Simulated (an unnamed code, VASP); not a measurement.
**Two plane-wave programs on AgCl**

Contents of INCAR:

```
SYSTEM = AgCl
PREC = Accurate
ENCUT = 630
EDIFF = 1E-6
ISMEAR = -1
SIGMA = 0.02
LREAL = .False.
LASPH = .True.
NELM = 120
ALGO = Normal
ISIF = 2
LWAVE = .False.
LCHARG = .False.
GGA = PE
NBANDS = 34
GGA_COMPAT = .False.
```

The input KPOINTS:

```
regular mesh
0
Gamma
  8 8 6
  0 0 0
```

POSCAR

```
AgCl
1.0
    1.8631438178     -5.5561090586      0.0000000000
    1.8631438178      5.5561090586      0.0000000000
    0.0000000000      0.0000000000      3.9419952114
Ag Cl
2 2
Direct
    0.3957836907      0.6042163093      0.7500000000
    0.6042163093      0.3957836907      0.2500000000
    0.8659204715      0.1340795285      0.2500000000
    0.1340795285      0.8659204715      0.7500000000
```

Input for the unnamed code:

```yaml
crystal:
  lattice:
    - [1.8631438178, -5.5561090586, 0.0]
    - [1.8631438178, 5.5561090586, 0.0]
    - [0.0, 0.0, 3.9419952114]
  atoms:
    - { symbol: Ag, position: [0.3957836907, 0.6042163093, 0.75] }
    - { symbol: Ag, position: [0.6042163093, 0.3957836907, 0.25] }
    - { symbol: Cl, position: [0.8659204715, 0.1340795285, 0.25] }
    - { symbol: Cl, position: [0.1340795285, 0.8659204715, 0.75] }
kpoints:
  mp_grid: { grid: [8, 8, 6] }
  band_path:
    path:
      - [[0.0, 0.0, 0.0], [-0.5, 0.5, 0.0], [-0.2781119676759, 0.7218880323241, 0.0]]
      - [[0.2781119676759, 0.2781119676759, 0.0], [0.0, 0.0, 0.0], [0.0, 0.0, 0.5], [0.2781119676759, 0.2781119676759, 0.5]]
      - [[-0.2781119676759, 0.7218880323241, 0.5], [-0.5, 0.5, 0.5], [-0.5, 0.5, 0.0]]
      - [[0.0, 0.0, 0.0], [-4.355737419858e-17, 0.5, 0.0], [-4.355737419858e-17, 0.5, 0.5], [0.0, 0.0, 0.5], [-0.5, 0.5, 0.5]]
    npoints: 10
hamiltonian:
  xc: pbe
scf:
  occupations: { method: fermi_dirac, width: 0.02 }
  n_extra_bands: 5
output:
  forces: true
  stress: true
  eigenvalues: true
```

Alike in both runs: task single point; functional PBE; k mesh 8 × 8 × 6; occupations fermi-dirac, width 0.02 eV; no spin polarisation.

|  | VASP | unnamed code |
| --- | --- | --- |
| version | VASP 6.6.1 | unnamed code |
| potentials or method | VASP PAW PBE potentials, release 64 (Ag_sv_GW, Cl) | plane waves, PAW |
| plane-wave cutoff (eV) | 630 | 420 |
| valence electrons in the cell | 52 | 52 |

VASP gave:

```
pressure (GPa)                                                : 1.5
traceless stress, the component that is largest in VASP (GPa) : -0.11
rms of the force components (eV/Å)                            : 0.007
```

**Question.** What did the unnamed code give for the same quantities?

**Answer.** Pressure (GPa): 1.7; traceless stress, the component that is largest in VASP (GPa): -0.09; rms of the force components (eV/Å): 0.007.

Atom by atom the forces differ by 0.000 eV/Å (rms over components). The functional is the same, so the differences come from potentials, cutoffs and numerics.

Cost of the runs:

- unnamed code: 6.5 s of wall time on 2 threads of an Arm Neoverse V2, started by `dft run input.yaml --threads 2 --pin off --max-ram 2211MiB --backend cpu --events-out ev --progress --plain --runs-dir out`.

Each time is that of a single run on a shared host, so it is rough. A run may also have computed things that aren't shown. The unnamed code was a development build. These times show the scale of the cost.
